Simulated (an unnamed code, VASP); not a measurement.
**CaF2 in VASP and in the unnamed code**

File INCAR:

```
PREC     = Accurate       # precision mode
ENCUT    = 600            # plane-wave cutoff, eV
EDIFF    = 1E-6           # SCF threshold, eV
ISMEAR   = -1             # smearing method
SIGMA    = 0.02           # smearing width, eV
LREAL    = F              # projectors in reciprocal space
LASPH    = T              # aspherical terms in the spheres
NELM     = 120            # most SCF steps
ALGO     = Normal         # electronic algorithm
ISIF     = 2              # what is computed and relaxed
LWAVE    = F              # write WAVECAR
LCHARG   = T              # write CHGCAR
GGA      = PS             # functional
LELF     = T              # ELF
LVHAR    = T            
NBANDS   = 19             # bands
GGA_COMPAT= F
```

Contents of KPOINTS:

```
regular mesh
0
Gamma
  8 8 8
```

POSCAR

```
CaF2
1.0
    0.0000000000      2.7671916217      2.7671916217
    2.7671916217      0.0000000000      2.7671916217
    2.7671916217      2.7671916217      0.0000000000
Ca F
1 2
Direct
    0.0000000000      0.0000000000      0.0000000000
    0.2500000000      0.2500000000      0.2500000000
    0.7500000000      0.7500000000      0.7500000000
```

Input for the unnamed code:

```yaml
crystal:
  lattice:
    - [0.0, 2.7671916217, 2.7671916217]
    - [2.7671916217, 0.0, 2.7671916217]
    - [2.7671916217, 2.7671916217, 0.0]
  atoms:
    - { symbol: Ca, position: [0.0, 0.0, 0.0] }
    - { symbol: F, position: [0.25, 0.25, 0.25] }
    - { symbol: F, position: [0.75, 0.75, 0.75] }
kpoints:
  mp_grid: { grid: [8, 8, 8] }
  band_path:
    path:
      - [0.0, 0.0, 0.0]
      - [0.5, 0.0, 0.5]
      - [0.625, 0.25, 0.625]
      - [0.375, 0.375, 0.75]
      - [0.0, 0.0, 0.0]
      - [0.5, 0.5, 0.5]
      - [0.5, 0.25, 0.75]
      - [0.5, 0.0, 0.5]
    npoints: 5
scf:
  occupations: { method: fermi_dirac, width: 0.02 }
hamiltonian:
  xc: pbesol
  pseudopotentials: { kind: all_electron, lapw: { basis_error: 0.001 } }
output:
  forces: true
  stress: true
  eigenvalues: true
```

Change from the starting cell: volume scaled by 1.04.

Alike in both runs: task single point; functional PBEsol; k mesh 8 × 8 × 8; occupations fermi-dirac, width 0.02 eV; no spin polarisation.

|  | VASP | unnamed code |
| --- | --- | --- |
| version | VASP 6.6.1 | unnamed code |
| potentials or method | VASP PAW PBE potentials, release 64 (Ca_sv, F), cutoff 600 eV | all-electron LAPW, scalar-relativistic |

```csv
,VASP,unnamed code,unnamed code less VASP
gap on the k mesh at the Fermi level (eV),6.87,6.88,+0.010
pressure (GPa),-4.5,-4.7,-0.14
```

VASP's potentials were made for PBE, not for PBEsol. The unnamed code ran all-electron here, and VASP with PAW potentials.

Time and hardware:

- unnamed code: 9.9 s of wall time on 1 thread of an Arm Neoverse V1, started by `dft run input.yaml --threads 1 --pin off --max-ram 6144MiB --backend cpu --events-out ev --progress --plain --runs-dir out`.

Each run was timed once on a host shared with other jobs, which can slow it. A time includes anything else that the run computed. The unnamed code was a development build. These times show the scale of the cost.
